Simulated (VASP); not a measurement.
**PtSO: single point with PBE**

PtSO, a slab with vacuum:

```
Pt O S
1.0
     3.34191    0.00000    0.00000
    -1.67095    2.89418    0.00000
     0.00000    0.00000   29.50338
Pt O S
1 1 1
Cartesian
  0.0000 1.9295 8.9783
  1.6710 0.9647 10.2058
  1.6710 0.9647 7.8159
```

```yaml
Program: VASP 6.6.1
Task: single point
Functional: PBE
Potentials_or_basis: VASP PAW PBE potentials, release 64 (Pt, O, S)
Cutoff: 520 eV
k_mesh: 9 × 9 × 1
Occupations: gaussian, width 0.01 eV
Spin: no spin polarisation
```

```yaml
Largest_force: 0.281 eV/Å
Band_gap_on_the_k_mesh: 0.54 eV (least direct gap 0.71 eV)
```

Forces on the atoms (eV/Å):
```
Pt   0.000  0.000  0.020
O    0.000  0.000  0.261
S    0.000  0.000 -0.281
```

Levels at points of the mesh, in eV from the valence-band top:
```
           k point  band 8  band 9  band 10  band 11  band 12  band 13  band 14  band 15
(0.00, 0.00, 0.00)   -1.72   -0.86    -0.05    -0.05     1.51     1.51     2.87     4.32
```

It took 98 s on 1 thread of Intel(R) Xeon(R) 6975P-C (Granite Rapids), on a shared host, peak memory 0.46 GiB.

Caveat: spin-orbit coupling is left out, which moves the levels of the heavy elements.
